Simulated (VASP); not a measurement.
Set up this calculation in VASP 6.6.1, as the native input.

* Task: single point
* Functional: PBE
* Potentials or basis: VASP PAW PBE potentials, release 64 (Al, Ni)
* Cutoff: 520 eV
* k mesh: 18 × 18 × 12
* Occupations: gaussian, width 0.1 eV
* Spin: no spin polarisation
* Dipole correction: no
* Further INCAR settings: ALGO = Fast; EDIFF = 1e-06; NBANDS = 14

The structure of AlNi lies in POSCAR:

```
AlNi
1.0
    2.3639728847     -1.3653627903     -0.0544045528
    2.3639728847      1.3653627903     -0.0544045528
   -1.4855378209      0.0000000000      3.9390445834
Al Ni
1 1
Direct
    0.0000000000      0.0000000000      0.0000000000
    0.5000000000      0.5000000000      0.5000000000
```

These files were run (other wordings do the same):

INCAR

```
ALGO = Fast
EDIFF = 1E-6
ENCUT = 520
GGA = PE
ISIF = 2
ISMEAR = 0
LASPH = True
LCHARG = True
LELF = True
LREAL = False
LVHAR = True
LWAVE = False
NBANDS = 14
NELM = 100
PREC = Accurate
SIGMA = 0.1
```

KPOINTS

```
k-points
0
Gamma
  18 18 12
```

Potentials or basis: VASP PAW PBE potentials, release 64 (Al, Ni).

Run with:

```bash
$ cat potpaw_PBE.64/Al/POTCAR potpaw_PBE.64/Ni/POTCAR > POTCAR
$ mpirun -np 1 vasp_std > vasp.out
```

It gave:

| Quantity | Value |
| --- | --- |
| Pressure | 0.1 GPa |
| Band gap on the k mesh | zero (an odd number of electrons rules out a gap without spin polarisation) |

Wall time 4.1 min on 1 thread of Intel(R) Xeon(R) Platinum 8488C (Sapphire Rapids) (shared host), peak memory 0.46 GiB.
